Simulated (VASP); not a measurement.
## Rb2ZrH4: single point with PBE

Rb2ZrH4:

```
CELL_PARAMETERS angstrom
3.29605 -3.85053 0.00000
3.29605 3.85053 0.00000
0.00000 0.00000 6.02239
ATOMIC_POSITIONS crystal
Rb 0.27878 0.72122 0.00000
Rb 0.72122 0.27878 0.00000
Zr 0.00000 0.00000 0.50000
H 0.80617 0.80617 0.76013
H 0.19383 0.19383 0.76013
H 0.19383 0.19383 0.23987
H 0.80617 0.80617 0.23987
```

The cell was generated, and may not be a known phase.

```json
{
  "Program": "VASP 6.6.1",
  "Task": "single point",
  "Functional": "PBE",
  "Potentials or basis": "VASP PAW PBE potentials, release 64 (Rb_sv, Zr_sv, H)",
  "Cutoff": "500 eV",
  "k mesh": "3 × 3 × 3",
  "Occupations": "gaussian, width 0.15 eV",
  "Spin": "no spin polarisation"
}
```

```yaml
Pressure: 0.1 GPa
Largest_force: 0.025 eV/Å
Band_gap_on_the_k_mesh: zero (bands 17 and 18 overlap by 0.25 eV)
```

Forces in eV/Å, atoms in the order of the input:
```
Rb   0.000 -0.025  0.000
Rb   0.000  0.025  0.000
Zr   0.000  0.000  0.000
H    0.008  0.000 -0.005
H   -0.008  0.000 -0.005
H   -0.008  0.000  0.005
H    0.008  0.000  0.005
```

Stress tensor (GPa, compression positive):
```
 0.12  0.00  0.00
 0.00 -0.02  0.00
 0.00  0.00  0.33
```

Levels at points of the mesh, in eV from the Fermi level:
```tsv
k point	band 13	band 14	band 15	band 16	band 17	band 18	band 19	band 20	band 21	band 22
(0.00, 0.00, 0.00)	-5.34	-3.36	-2.87	-2.45	-0.84	-0.05	0.52	0.59	2.31	3.38
```

Wall time 52 s on 1 thread of Intel Xeon 8481C, on a shared host, peak memory 0.26 GiB.

Caveat: the k points lie up to 0.42 Å⁻¹ apart.
